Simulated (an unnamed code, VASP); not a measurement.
**BeCu2SnS4 in VASP and in the unnamed code**

```xyz
8
Lattice="-2.6263 2.6263 5.1649 2.6263 -2.6263 5.1649 2.6263 2.6263 -5.1649" Properties=species:S:1:pos:R:3 pbc="T T T"
Cu    0.0000    0.0000    0.0000
Cu    0.0000    2.6263    2.5824
Be    2.6263    0.0000    2.5824
Sn    0.0000    0.0000    5.1649
S     4.0772    1.3291   -1.4133
S     1.3291    1.1755    1.4133
S    -1.4509    1.2972    3.7516
S     1.2972    1.4509    6.5782
```

Alike in both runs: task single point; functional r2SCAN; k mesh 6 × 6 × 6; no spin polarisation.

|  | VASP | unnamed code |
| --- | --- | --- |
| version | VASP 6.6.1 | unnamed code |
| potentials or method | VASP PAW PBE potentials, release 64 (Cu, Be, Sn_d, S) | plane waves, PAW |
| plane-wave cutoff (eV) | 520 | 500 |
| occupations | gaussian, width 0.01 eV | fixed |
| valence electrons in the cell | 62 | 78 |

The unnamed code gave:

```
gap on the k mesh at the Fermi level (eV) : 1.04
pressure (GPa)                            : 2.8
rms of the force components (eV/Å)        : 0.040
```

Q: Estimate VASP's values.

A: gap on the k mesh at the Fermi level (eV): 1.06; pressure (GPa): 2.8; rms of the force components (eV/Å): 0.031.

VASP's potentials were made for PBE, not for r2SCAN. Atom by atom the forces differ by 0.010 eV/Å (rms over components). VASP's potentials hold 62 valence electrons a cell and the unnamed code's 78, so a difference there can come from the potentials and not from the codes.

Run times:

|  | VASP | unnamed code |
| --- | --- | --- |
| wall time | not given | 26 s |
| run on | 1 core | 2 threads |
| processor | Intel Xeon 6975P-C (Granite Rapids) | Arm Neoverse V1 |
| launch command | `mpirun -np 1 vasp_std > vasp.out` | `dft run input.yaml --threads 2 --pin off --max-ram 3686MiB --backend cpu --events-out ev --progress --plain --runs-dir out` |

Each time is that of a single run on a host shared with other jobs, which can slow it. A run may also have computed things that aren't shown. The unnamed code was a development build. These times show the scale of the cost.
